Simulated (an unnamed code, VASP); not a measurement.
# One calculation of InAs, two programs

Contents of INCAR:

```
  PREC = Accurate
  ENCUT = 600
  EDIFF = 1E-6
  ISMEAR = -1
  SIGMA = 0.15
  LREAL = False
  LASPH = True
  NELM = 60
  ALGO = Normal
  ISIF = 3
  LWAVE = False
  LCHARG = False
  GGA = CA
  IBRION = 2
  NSW = 80
  EDIFFG = -0.001
```

Contents of KPOINTS:

```
Automatic mesh
0
Gamma
  12 12 12
```

POSCAR

```
InAs
1.0
    0.0000000000      3.0129667633      3.0129667633
    3.0129667633      0.0000000000      3.0129667633
    3.0129667633      3.0129667633      0.0000000000
In As
1 1
Direct
    0.2500000000      0.2500000000      0.2500000000
    0.0000000000      0.0000000000      0.0000000000
```

Input for the unnamed code:

```yaml
crystal:
  lattice:
    - [0.0, 3.0129667633, 3.0129667633]
    - [3.0129667633, 0.0, 3.0129667633]
    - [3.0129667633, 3.0129667633, 0.0]
  atoms:
    - { symbol: In, position: [0.25, 0.25, 0.25] }
    - { symbol: As, position: [0.0, 0.0, 0.0] }
basis:
  ecutwfc: 420
kpoints:
  mp_grid: { grid: [12, 12, 12] }
hamiltonian:
  xc: lda
  pseudopotentials: { kind: paw, paw: { folder: soft_1 } }
scf:
  occupations: { method: fermi_dirac, width: 0.15 }
output:
  forces: true
  stress: true
  eigenvalues: true
relax:
  adjacent_minimum: "off"
  f_tol: 0.001
  max_steps: 60
  cell: { stress_tol: 0.01 }
```

Alike in both runs: task relaxation of cell and atoms; functional LDA; k mesh 12 × 12 × 12; occupations fermi-dirac, width 0.15 eV; no spin polarisation.

```csv
,VASP,unnamed code
version,VASP 6.6.1,unnamed code
potentials or method,"VASP PAW LDA potentials, release 64 (In_d, As)","scalar-relativistic, plane waves, PAW"
plane-wave cutoff (eV),600,420
valence electrons in the cell,18,28
```

The unnamed code gave:

| Item | Value |
| --- | --- |
| gap on the k mesh at the Fermi level, each at its own relaxed structure (eV) | none |
| relaxed volume (Å³/atom) | 27.36 |
| relaxed length of the cell vector where the two differ most in proportion (Å) | 4.261 |

Q: Which values does VASP return?

A: gap on the k mesh at the Fermi level, each at its own relaxed structure (eV): none; relaxed volume (Å³/atom): 27.44; relaxed length of the cell vector where the two differ most in proportion (Å): 4.265.

The unnamed code warns that its potentials were made for another functional, while VASP's fit it. LDA's correlation is that of Perdew and Zunger in VASP and of Perdew and Wang (1992) in the unnamed code. A gap of «none» marks a metal or a gap that the smearing closes. VASP's potentials hold 18 valence electrons a cell and the unnamed code's 28, so a difference there can come from the potentials and not from the codes.

Cost of the runs:

|  | unnamed code | VASP |
| --- | --- | --- |
| wall time | 5.1 s | not given |
| run on | 4 threads | 1 core |
| processor | Arm Neoverse V2 | Intel Xeon Platinum 8124M (Skylake/Cascade Lake) |
| launch command | `dft run input.yaml --threads 4 --pin off --max-ram 10240MiB --backend cpu --events-out ev --progress --plain --runs-dir out` | `mpirun -np 1 vasp_std > vasp.out` |

Each time is that of a single run on a shared host, so it is rough. The unnamed code's time covers its whole relaxation, of 3 steps. The unnamed code was a development build. These times show the scale of the cost.
